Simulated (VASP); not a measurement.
# CaF2: single point with PBE

The system is CaF2.

```
CELL_PARAMETERS angstrom
3.74957 0.00000 0.00000
0.00000 3.74957 0.00000
0.00000 0.00000 3.02289
ATOMIC_POSITIONS crystal
Ca 0.00000 0.00000 0.50000
F 0.00000 0.50000 0.00000
F 0.50000 0.00000 0.00000
```

```
Program                : VASP 6.6.1
Task                   : single point
Functional             : PBE
Potentials or basis    : VASP PAW PBE potentials, release 64 (Ca_sv, F)
Cutoff                 : 600 eV
k mesh                 : 1 × 1 × 2
Occupations            : gaussian, width 0.1 eV
Spin                   : no spin polarisation
Dipole correction      : no
Further INCAR settings : ALGO = Normal; EDIFF = 1e-06; NBANDS = 19
```

| Item | Value |
| --- | --- |
| Pressure | 1.8 GPa |
| Band gap on the k mesh | 5.43 eV, indirect (least direct gap 5.48 eV) |

Stress tensor (GPa, compression positive):
```
  7.67   0.00   0.00
  0.00   7.67   0.00
  0.00   0.00 -10.06
```

Levels at points of the mesh, in eV from the valence-band top:
```csv
k point,band 8,band 9,band 10,band 11,band 12,band 13,band 14,band 15,band 16,band 17
"(0.00, 0.00, 0.00)",-1.84,-0.96,-0.57,-0.06,-0.06,5.43,6.82,7.83,8.50,9.23
"(0.00, 0.00, 0.50)",-2.51,-2.51,-2.05,0.00,0.00,8.84,9.02,9.68,9.99,9.99
```

Run time: 5.6 s on 1 thread of Intel Xeon 8259CL, on a shared host, peak memory 0.15 GiB.

Caveat: the k points lie up to 1.68 Å⁻¹ apart. A k mesh can miss the band edges.
